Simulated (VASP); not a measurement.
A run of VASP 6.6.1:

The input INCAR:

```
PREC     = Accurate       # precision mode
ENCUT    = 410            # plane-wave cutoff, eV
EDIFF    = 1E-6           # SCF threshold, eV
ISMEAR   = -1             # smearing method
SIGMA    = 0.01           # smearing width, eV
LREAL    = Auto         
LASPH    = True           # aspherical terms in the spheres
NELM     = 120            # most SCF steps
ALGO     = Normal         # electronic algorithm
ISIF     = 2              # what is computed and relaxed
LWAVE    = False          # write WAVECAR
LCHARG   = False          # write CHGCAR
GGA      = PE             # functional
NBANDS   = 246            # bands
NELECT   = 450.0        
GGA_COMPAT= False
```

File KPOINTS:

```
Automatic mesh
0
Gamma
  1 1 1
  0.25 0.25 0.25
```

The input POSCAR:

```
Ge32H
1.0
   -5.6721686400      5.6721686400      5.6721686400
    5.6721686400     -5.6721686400      5.6721686400
    5.6721686400      5.6721686400     -5.6721686400
Ge H
32 1
Direct
    0.0277868149      0.0278657970      0.0280508233
   -0.0042448491      0.2433176070      0.7454436334
    0.0011422439      0.5015192919      0.5016610367
   -0.0042413231      0.7453097340      0.2435065118
    0.2432635712     -0.0041544957      0.7454533298
    0.2454696058      0.2455515850      0.5068872564
    0.2454650220      0.5067061969      0.2456924482
    0.2432732677      0.7453070013     -0.0039933580
    0.5014425135      0.0012135570      0.5016781377
    0.5066302119      0.2455420648      0.2456882171
    0.5014088403      0.5015032487      0.0013524809
    0.5008084527      0.7495935452      0.7497441049
    0.7452281955     -0.0041720375      0.2435090682
    0.7452165597      0.2433321517     -0.0040134561
    0.7495083926      0.5009006573      0.7497337033
    0.7495069822      0.7495827910      0.5010716677
   -0.0027392521     -0.0026743739      0.7570816865
   -0.0068523174      0.2465251985      0.4960672326
   -0.0068545212      0.4959090039      0.2466604202
   -0.0027456871      0.7568866112     -0.0025109444
    0.2464491253     -0.0067637270      0.4960704060
    0.3084763714      0.3085457452      0.3087058251
    0.2464188900      0.4959039793     -0.0066240097
    0.2514668711      0.7503522498      0.7505071288
    0.4958437731     -0.0067603773      0.2466884518
    0.4958372500      0.2465248459     -0.0066165170
    0.4984597038      0.4985411541      0.7488409230
    0.4984468339      0.7486755542      0.4986797254
    0.7568085105     -0.0026761369     -0.0025071539
    0.7502790855      0.2515614557      0.7505063354
    0.7486060041      0.4985197337      0.4986700290
    0.7502522880      0.7503241300      0.2517055805
    0.4810020952      0.4810684719      0.4812155056
```

Potentials or basis: VASP PAW PBE potentials, release 64 (Ge_d, H).

Command:

```bash
$ cat potpaw_PBE.64/Ge_d/POTCAR potpaw_PBE.64/H/POTCAR > POTCAR
$ mpirun -np 1 vasp_std > vasp.out
```

Hardware: 1 thread of Oxide Virtual Turin-like Processor (shared host).

Task: How long does it take, and how much memory?

Result: It took 9.9 min on 1 thread of Oxide Virtual Turin-like Processor, with other jobs on the host, peak memory 0.68 GiB. Counts: scf iterations 18, k points 1.
